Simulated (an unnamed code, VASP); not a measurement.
## WC: VASP beside the unnamed code

```
CELL_PARAMETERS angstrom
2.84059 -0.08849 -0.12104
0.09562 2.91699 0.07828
0.15389 1.39451 2.57190
ATOMIC_POSITIONS crystal
W 0.45737 0.17499 0.56515
C 0.95735 0.50876 0.89838
```

Alike in both runs: functional PBE; k mesh 7 × 7 × 5; occupations gaussian, width 0.2 eV; no spin polarisation.

The unnamed code relaxed the structure, and its values are those at the end. VASP's run is a single point on that final structure, the one shown.

|  | VASP | unnamed code |
| --- | --- | --- |
| version | VASP 6.6.1 | unnamed code |
| potentials or method | VASP PAW PBE potentials, release 64 (W_sv, C_h) | scalar-relativistic, plane waves, PAW |
| plane-wave cutoff (eV) | 1300 | 420 |
| valence electrons in the cell | 18 | 18 |

```csv
,VASP,unnamed code,unnamed code less VASP
gap on the k mesh at the Fermi level (eV),none,none,-
pressure (GPa),1.1,0.2,-0.98
```

A gap of «none» marks a metal or a gap that the smearing closes.

The k mesh is coarse, so the values compare programs but aren't converged. Neither program's run includes spin-orbit coupling.

Cost of the runs:

|  | VASP | unnamed code |
| --- | --- | --- |
| wall time | not given | 62 s |
| run on | 1 core | 1 thread |
| processor | AMD EPYC 7571 | Arm Neoverse V2 |
| launch command | `mpirun -np 1 vasp_std > vasp.out` | `dft run input.yaml --threads 1 --pin off --max-ram 2560MiB --backend cpu --events-out ev --progress --plain --runs-dir out` |

Each run was timed once on a host shared with other jobs, which can slow it. The unnamed code's time covers its whole relaxation, of 13 steps. The unnamed code was a development build.
